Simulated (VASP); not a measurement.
# Tl (I4/mmm) in VASP: notebook

Runs on Tl. Level: PBE+D3(BJ). Tasks: single point.

All numbers are computed with VASP 6.6.1; they aren't measurements. Logs are shortened: lines on timing, memory, paths and dates and some standing lists are left out, and cuts for length are marked.

### 1 The cell of the first run

Symmetry: I4/mmm, No. 139, tetragonal system. Conventional cell: a = 4.217 Å, b = 4.217 Å, c = 3.289 Å, α = 90.00°, β = 90.00°, γ = 90.00°. Tl (site symmetry 4/mmm) has 14 Tl at 3.29 to 4.22 Å within 4.3 Å.

### 2 Single point, PBE+D3(BJ)

The input, INCAR:

```
ALGO = Fast
EDIFF = 1E-6
ENCUT = 520
GGA = PE
ISIF = 2
ISMEAR = 0
IVDW = 12
LASPH = True
LCHARG = True
LELF = True
LREAL = False
LVHAR = True
LWAVE = False
NBANDS = 12
NELM = 100
PREC = Accurate
SIGMA = 0.15
```

The input, KPOINTS:

```
k-points
0
Gamma
  20 20 20
```

The input, POSCAR:

```
Tl
1.0
   -2.1085990240      2.1085990240      1.6447072387
    2.1085990240     -2.1085990240      1.6447072387
    2.1085990240      2.1085990240     -1.6447072387
Tl
1
Direct
    0.0000000000      0.0000000000      0.0000000000
```

Potentials or basis: VASP PAW PBE potentials, release 64 (Tl_d).

On the command line:

```
$ cat potpaw_PBE.64/Tl_d/POTCAR > POTCAR
$ mpirun -np 1 vasp_std > vasp.out
```

OUTCAR:

```text
EDIFF = 1E-6
   ENCUT = 520
   GGA = PE
   ISIF = 2
   ISMEAR = 0
   IVDW = 12
   LASPH = True
   LREAL = False
   NELM = 100
   PREC = Accurate
 IVDW          = 12

 ion  position               nearest neighbor table
   1  0.000  0.000  0.000-

  LATTYP: Found a body centered tetragonal cell.
 ALAT       =     4.2171980480
 C/A-ratio  =     0.7800000000

  Lattice vectors:

 A1 = (  -2.1085990240,   2.1085990240,   1.6447072387)
 A2 = (   2.1085990240,  -2.1085990240,   1.6447072387)
 A3 = (   2.1085990240,   2.1085990240,  -1.6447072387)

Analysis of symmetry for initial positions (statically):
=====================================================================
 Subroutine PRICEL returns:
 Original cell was already a primitive cell.

 Routine SETGRP: Setting up the symmetry group for a
 body centered tetragonal supercell.

 Subroutine GETGRP returns: Found 16 space group operations
 (whereof 16 operations were pure point group operations)
 out of a pool of 16 trial point group operations.

The static configuration has the point symmetry D_4h.

Analysis of symmetry for dynamics (positions and initial velocities):
=====================================================================
 Subroutine PRICEL returns:
 Original cell was already a primitive cell.

 Routine SETGRP: Setting up the symmetry group for a
 body centered tetragonal supercell.

 Subroutine GETGRP returns: Found 16 space group operations
 (whereof 16 operations were pure point group operations)
 out of a pool of 16 trial point group operations.

The dynamic configuration has the point symmetry D_4h.

 Subroutine INISYM returns: Found 16 space group operations
 (whereof 16 operations are pure point group operations),
 and found     1 'primitive' translations

----------------------------------------------------------------------------------------

                                     Primitive cell

  volume of cell :      29.2507

  direct lattice vectors                    reciprocal lattice vectors
    -2.108599024  2.108599024  1.644707239     0.000000000  0.237124268  0.304005472
     2.108599024 -2.108599024  1.644707239     0.237124268  0.000000000  0.304005472
     2.108599024  2.108599024 -1.644707239     0.237124268  0.237124268  0.000000000

  length of vectors
     3.405501665  3.405501665  3.405501665     0.385547981  0.385547981  0.335344356

  position of ions in fractional coordinates (direct lattice)
     0.000000000  0.000000000  0.000000000

  ion indices of the primitive-cell ions
   primitive index   ion index
                 1           1

----------------------------------------------------------------------------------------

 KPOINTS: k-points

Automatic generation of k-mesh.
 Grid dimensions read from file:
 generate k-points for:   20   20   20

 Generating k-lattice:

  Cartesian coordinates                     Fractional coordinates (reciprocal lattice)
     0.000000000  0.011856213  0.015200274     0.050000000 -0.000000000  0.000000000
     0.011856213  0.000000000  0.015200274    -0.000000000  0.050000000  0.000000000
     0.011856213  0.011856213  0.000000000     0.000000000  0.000000000  0.050000000

  Length of vectors
     0.019277399  0.019277399  0.016767218

  Shift w.r.t. Gamma in fractional coordinates (k-lattice)
     0.000000000  0.000000000  0.000000000

 Subroutine IBZKPT returns following result:
 ===========================================

 Found    641 irreducible k-points:

 Following reciprocal coordinates:
            Coordinates               Weight
  0.000000  0.000000  0.000000      1.000000
  0.050000  0.000000 -0.000000      8.000000
  0.100000  0.000000 -0.000000      8.000000
  0.150000  0.000000 -0.000000      8.000000
  0.200000  0.000000 -0.000000      8.000000
  0.250000  0.000000  0.000000      8.000000
[... 16 lines left out ...]
 -0.400000  0.050000  0.000000     16.000000
 -0.350000  0.050000  0.000000     16.000000
 [... further k-points ...]
   k-points           NKPTS =    641   k-points in BZ     NKDIM =    641   number of bands    NBANDS=     12
   number of dos      NEDOS =    301   number of ions     NIONS =      1
   total plane-waves  NPLWV =  21952
   dimension x,y,z NGX =    28 NGY =   28 NGZ =   28
   dimension x,y,z NGXF=    56 NGYF=   56 NGZF=   56
   ions per type =               1
   NGX,Y,Z   is equivalent  to a cutoff of  13.67, 13.67, 13.67 a.u.
   NGXF,Y,Z  is equivalent  to a cutoff of  27.34, 27.34, 27.34 a.u.
 SYSTEM =  unknown system
   PREC   = accura    normal or accurate (medium, high low for compatibility)
   ISTART =      0    job   : 0-new  1-cont  2-samecut
   ICHARG =      2    charge: 1-file 2-atom 10-const
   ISPIN  =      1    spin polarized calculation?
   LNONCOLLINEAR =      F non collinear calculations
   LSORBIT =      F    spin-orbit coupling
   LASPH  =      T    aspherical Exc in radial PAW
   ENCUT  =  520.0 eV  38.22 Ry    6.18 a.u.   6.33  6.33  6.33*2*pi/ulx,y,z
   NELM   =    100;   NELMIN=  2; NELMDL= -5     # of ELM steps
   EDIFF  = 0.1E-05   stopping-criterion for ELM
   LREAL  =      F    real-space projection
   EDIFFG = 0.1E-04   stopping-criterion for IOM
   NSW    =      0    number of steps for IOM
   IBRION =     -1    ionic relax: 0-MD 1-quasi-New 2-CG
   NFREE  =      0    steps in history (QN), initial steepest desc. (CG)
   ISIF   =      2    stress and relaxation
   ISYM   =      2    0-nonsym 1-usesym 2-fastsym
   POTIM  = 0.5000    time-step for ionic-motion
   TEBEG  =    0.0;   TEEND  =   0.0 temperature during run
   PSTRESS=    0.0 pullay stress
   NELECT =      13.0000    total number of electrons
   NUPDOWN=      -1.0000    fix difference up-down
   EMIN   =  10.00;   EMAX   =-10.00  energy-range for DOS
   EFERMI =   0.00;   METHOD = LEGACY
   ISMEAR =     0;   SIGMA  =   0.15  broadening in eV -4-tet -1-fermi 0-gaus
   EFERMI_NEDOS =   21; number of points for ismear=-14 and -15
   IALGO  =     68    algorithm
   IMIX   =      4    mixing-type and parameters
     AMIX     =   0.40;   BMIX     =  1.00
     AMIX_MAG =   1.60;   BMIX_MAG =  1.00
  volume/ion in A,a.u.               =      29.25       197.39
  Fermi-wavevector in a.u.,A,eV,Ry     =   1.249330  2.360891 21.236311  1.560825
  Thomas-Fermi vector in A             =   2.383375
   LORBIT       =      0    0 simple, 1 ext, 2 COOP (PROOUT), +10 PAW based schemes
   GGA     = PE    functional components
   LHFCALC =     F    Hartree Fock is set to
   AEXX    =    0.0000 exact exchange contribution
   IVDW    =    12    specifies the selected vdW correction
   LEPSILON=     F    determine dielectric tensor
   LRPA    =     F    only Hartree local field effects (RPA)
 non-spin polarized calculation
 RMM-DIIS sequential band-by-band and
 Gauss-broadening in eV      SIGMA  =   0.15
  energy-cutoff  :      520.00
  volume of cell :       29.25
 maximum number of plane-waves:       802
 NGX is ok and might be reduce to    28

 number of electron      12.9999998 magnetization

 Free energy of the ion-electron system (eV)
  ---------------------------------------------------
  ext. energy  EPLUGINS =         0.00000000
  ---------------------------------------------------
  free energy    TOTEN  =        -2.17093251 eV

  energy without entropy =       -2.16503793  energy(sigma->0) =       -2.16798522

 E-fermi :   6.3633     XC(G=0): -10.0649

 val. band max:        6.3526014034   @ k =  -0.3000  -0.3500   0.2500
 cond. band min:       6.3686570580   @ k =  -0.3500  -0.3500   0.2500
 fundamental gap:      0.0160556546
 Fermi energy:         6.3633142673

 k-point     1 :       0.0000    0.0000    0.0000
  band No.  band energies     occupation
      1      -5.4779      2.00000
      2      -5.2692      2.00000
      3      -5.1170      2.00000
      4      -5.1170      2.00000
      5      -4.8360      2.00000
      6      -3.5849      2.00000
      7      14.6798      0.00000
      8      14.6798      0.00000
      9      18.5107      0.00000
     10      19.2634      0.00000
     11      19.3953      0.00000
     12      19.9140      0.00000

 k-point     2 :       0.0500    0.0000   -0.0000
  band No.  band energies     occupation
      1      -5.4692      2.00000
      2      -5.2556      2.00000
      3      -5.1199      2.00000
      4      -5.1189      2.00000
      5      -4.8409      2.00000
      6      -3.5245      2.00000
      7      14.5163      0.00000
      8      14.5701      0.00000
      9      18.6195      0.00000
     10      18.7683      0.00000
     11      19.5034      0.00000
     12      19.6684      0.00000

 k-point     3 :       0.1000    0.0000   -0.0000
  band No.  band energies     occupation
      1      -5.4471      2.00000
      2      -5.2201      2.00000
      3      -5.1274      2.00000
      4      -5.1208      2.00000
      5      -4.8547      2.00000
      6      -3.3400      2.00000
      7      14.0956      0.00000
      8      14.2727      0.00000
      9      17.0966      0.00000
     10      19.1164      0.00000
     11      19.1711      0.00000
     12      19.4170      0.00000
[... 286 lines left out ...]
 k-point    23 :      -0.4000    0.0500    0.0000
  band No.  band energies     occupation
      1      -5.5019      2.00000
      2      -5.4050      2.00000
      3      -4.9639      2.00000
      4      -4.8055      2.00000
      5      -4.7759      2.00000
      6      -0.0706      2.00000
      7       7.0286      0.00000
      8      11.2508      0.00000
      9      12.5043      0.00000
     10      15.9574      0.00000
     11      17.3606      0.00000
     12      20.9769      0.00000

 k-point    24 :      -0.3500    0.0500    0.0000
  band No.  band energies     occupation
      1      -5.4706      2.00000
      2      -5.3516      2.00000
      3      -4.9502      2.00000
      4      -4.8870      2.00000
      5      -4.8518      2.00000
      6      -0.9441      2.00000
      7       8.5775      0.00000
      8      11.5365      0.00000
      9      12.8611      0.00000
     10      16.2925      0.00000
     11      17.7265      0.00000
     12      21.1978      0.00000

 [... further k-points ...]

------------------------ aborting loop because EDIFF is reached ----------------------------------------

 Edisp (eV)   -0.33551

 E8    (eV) :    -0.1756

  FORCE on cell =-STRESS in cart. coord.  units (eV):
  Direction    XX          YY          ZZ          XY          YZ          ZX
  --------------------------------------------------------------------------------------
  -------------------------------------------------------------------------------------
  Total      -0.04830    -0.04830     0.52477     0.00000     0.00000     0.00000
  in kB      -2.64536    -2.64536    28.74365     0.00000     0.00000     0.00000
  external pressure =        7.82 kB  Pullay stress =        0.00 kB

 VOLUME and BASIS-vectors are now :
 -----------------------------------------------------------------------------
  energy-cutoff  :      520.00
  volume of cell :       29.25
      direct lattice vectors                 reciprocal lattice vectors
    -2.108599024  2.108599024  1.644707239     0.000000000  0.237124268  0.304005472
     2.108599024 -2.108599024  1.644707239     0.237124268  0.000000000  0.304005472
     2.108599024  2.108599024 -1.644707239     0.237124268  0.237124268  0.000000000

 POSITION                                       TOTAL-FORCE (eV/Angst)
 -----------------------------------------------------------------------------------
      0.00000      0.00000      0.00000        -0.000000      0.000000     -0.000000
 -----------------------------------------------------------------------------------
    total drift:                                0.000000     -0.000000     -0.000000

  FREE ENERGIE OF THE ION-ELECTRON SYSTEM (eV)
  ---------------------------------------------------
  free  energy   TOTEN  =        -2.5064389174 eV

  energy  without entropy=       -2.5005443400  energy(sigma->0) =       -2.50349163
```

Wall time 84 s (1 thread of Intel Xeon 6975P-C (Granite Rapids), shared host); peak memory 0.33 GiB.

Results:

| Item | Value |
| --- | --- |
| Free energy | -2.5064 eV |
| Pressure | 0.8 GPa |
| Band gap on the k mesh | zero (an odd number of electrons rules out a gap without spin polarisation) |
| Dispersion energy per atom | -0.336 eV |

Stress tensor (GPa, compression positive):
```
-0.26  0.00  0.00
 0.00 -0.26  0.00
 0.00  0.00  2.87
```

Levels at points of the mesh, in eV from the Fermi level:
```
           k point  band 2  band 3  band 4  band 5  band 6  band 7  band 8  band 9  band 10  band 11
(0.00, 0.00, 0.00)  -11.63  -11.48  -11.48  -11.20   -9.95    8.32    8.32   12.15    12.90    13.03
(0.50, 0.00, 0.00)  -11.84  -11.34  -11.06  -11.02   -4.28   -2.35    5.02    5.87     8.92    10.22
(0.50, 0.50, 0.00)  -11.57  -11.56  -11.36  -11.04   -6.06   -3.09    8.74   10.26    12.09    13.40
(0.50, 0.50, 0.50)  -11.84  -11.08  -11.08  -11.02   -2.76    0.02    0.02    5.15     5.28     9.57
```

Caveat: spin-orbit coupling is left out, which moves the levels of the heavy elements.

### 3 Single point, PBE+D3(BJ)

The input, INCAR:

```
SYSTEM = Tl
  PREC = Accurate
  ENCUT = 520
  EDIFF = 1E-6
  ISMEAR = 0
  SIGMA = 0.15
  LREAL = .FALSE.
  LASPH = .TRUE.
  NELM = 80
  ALGO = Fast
  ISIF = 2
  LWAVE = .FALSE.
  LCHARG = .FALSE.
  GGA = PE
  IVDW = 12
  NBANDS = 12
```

The input, KPOINTS:

```
Automatic mesh
0
G
  20 20 20
  0 0 0
```

The input, POSCAR:

```
Tl
1.0
   -1.7784612949      1.7784612949      2.3119996833
    1.7784612949     -1.7784612949      2.3119996833
    1.7784612949      1.7784612949     -2.3119996833
Tl
1
Direct
    0.0000000000      0.0000000000      0.0000000000
```

Potentials or basis: VASP PAW PBE potentials, release 64 (Tl_d).

On the command line:

```
$ cat potpaw_PBE.64/Tl_d/POTCAR > POTCAR
$ mpirun -np 1 vasp_std > vasp.out
```

It took 84 s on 1 thread of Intel Xeon 6975P-C (Granite Rapids), shared host; peak memory 0.33 GiB.

Results (log left out):

```
Free energy                : -2.5333 eV
Pressure                   : 0.0 GPa
Band gap on the k mesh     : zero (an odd number of electrons rules out a gap without spin polarisation)
Dispersion energy per atom : -0.335 eV
```

Stress tensor (GPa, compression positive):
```
-0.06  0.00  0.00
 0.00 -0.06  0.00
 0.00  0.00  0.19
```

Levels at points of the mesh, in eV from the Fermi level:
```csv
k point,band 3,band 4,band 5,band 6,band 7,band 8,band 9,band 10
"(0.00, 0.00, 0.00)",-11.44,-11.37,-11.22,-9.86,10.03,10.24,10.24,11.03
"(0.50, 0.00, 0.00)",-11.47,-11.09,-11.02,-5.28,-2.77,7.39,8.42,10.92
"(0.50, 0.50, 0.00)",-11.08,-11.06,-10.95,-3.98,-1.97,4.24,4.67,7.84
"(0.50, 0.50, 0.50)",-11.07,-10.98,-10.98,-2.91,-1.14,3.35,3.35,6.81
```

Caveat: spin-orbit coupling is left out, which moves the levels of the heavy elements.
